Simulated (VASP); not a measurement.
**Hf: single point with PBEsol**

The system is Hf.

```
Hf
1.0
     3.18995    0.00000    0.00000
    -1.59497    2.76258    0.00000
     0.00000    0.00000    5.04958
Hf
2
Direct
  0.33333 0.66667 0.25000
  0.66667 0.33333 0.75000
```

* Program: VASP 6.6.1
* Task: single point
* Functional: PBEsol
* Potentials or basis: VASP PAW PBE potentials, release 64 (Hf_pv)
* Cutoff: 520 eV
* k mesh: 18 × 18 × 8
* Occupations: gaussian, width 0.1 eV
* Spin: no spin polarisation
* Dipole correction: no
* Further INCAR settings: ALGO = Fast; EDIFF = 1e-06; NBANDS = 17

```
Pressure               : -3.5 GPa
Band gap on the k mesh : zero (bands 10 and 11 overlap by 1.57 eV)
```

Stress tensor (GPa, compression positive):
```
-3.42  0.00  0.00
 0.00 -3.42  0.00
 0.00  0.00 -3.66
```

Levels at points of the mesh, in eV from the Fermi level:
```csv
k point,band 7,band 8,band 9,band 10,band 11,band 12,band 13,band 14
"(0.00, 0.00, 0.00)",-7.42,-3.75,0.67,1.15,1.15,1.43,1.98,1.98
"(0.50, 0.00, 0.00)",-3.38,-2.78,-2.26,-0.79,0.76,0.86,1.66,5.91
"(0.00, 0.00, 0.50)",-5.43,-5.43,0.13,0.13,1.04,1.04,1.04,1.04
"(0.50, 0.00, 0.50)",-3.45,-3.45,-1.01,-1.01,1.20,1.20,2.63,2.63
```

It took 53 s on 1 thread of Intel(R) Xeon(R) 6975P-C (Granite Rapids), on a shared host, peak memory 0.24 GiB.

Caveat: the cell stands under tension; the PAW data sets were made with another functional, which shifts forces and pressure a little; spin-orbit coupling is left out, which moves the levels of the heavy elements.
